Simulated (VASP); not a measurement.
A run of VASP 6.6.1 is set up as follows.

File INCAR:

```
ALGO = Normal
EDIFF = 1E-6
ENCUT = 600
GGA = PE
GGA_COMPAT = False
ISIF = 2
ISMEAR = 1
LASPH = True
LCHARG = False
LREAL = False
LWAVE = False
NBANDS = 33
NELM = 120
PREC = Accurate
SIGMA = 0.15
```

The input KPOINTS:

```
k-points
0
Gamma
  10 10 10
```

The input POSCAR:

```
TiO2
1.0
   -1.8921000000      1.8921000000      4.7573000000
    1.8921000000     -1.8921000000      4.7573000000
    1.8921000000      1.8921000000     -4.7573000000
Ti O
2 4
Direct
    0.0000000000      0.0000000000      0.0000000000
    0.7500000000      0.2500000000      0.5000000000
    0.2081000000      0.2081000000      0.0000000000
    0.9581000000      0.4581000000      0.5000000000
    0.5419000000      0.0419000000      0.5000000000
    0.7919000000      0.7919000000      0.0000000000
```

Potentials or basis: VASP PAW PBE potentials, release 64 (Ti_sv, O).

The run is started by

```sh
$ cat potpaw_PBE.64/Ti_sv/POTCAR potpaw_PBE.64/O/POTCAR > POTCAR
$ mpirun -np 1 vasp_std > vasp.out
```

(1) What does it give for the band gap on the k mesh?

(2) Estimate the largest force.

(3) Estimate the pressure.

Answers

(1) 2.11 eV (least direct gap 2.44 eV).

(2) 0.125 eV/Å.

(3) 5.7 GPa.

Caveat: the cell stands under pressure.

Run time: the PBE single point behind this (6 atoms in its input) took 16 min (wall time) on one MPI rank of virtual AMD Turin. The host was shared, so the time is rough.
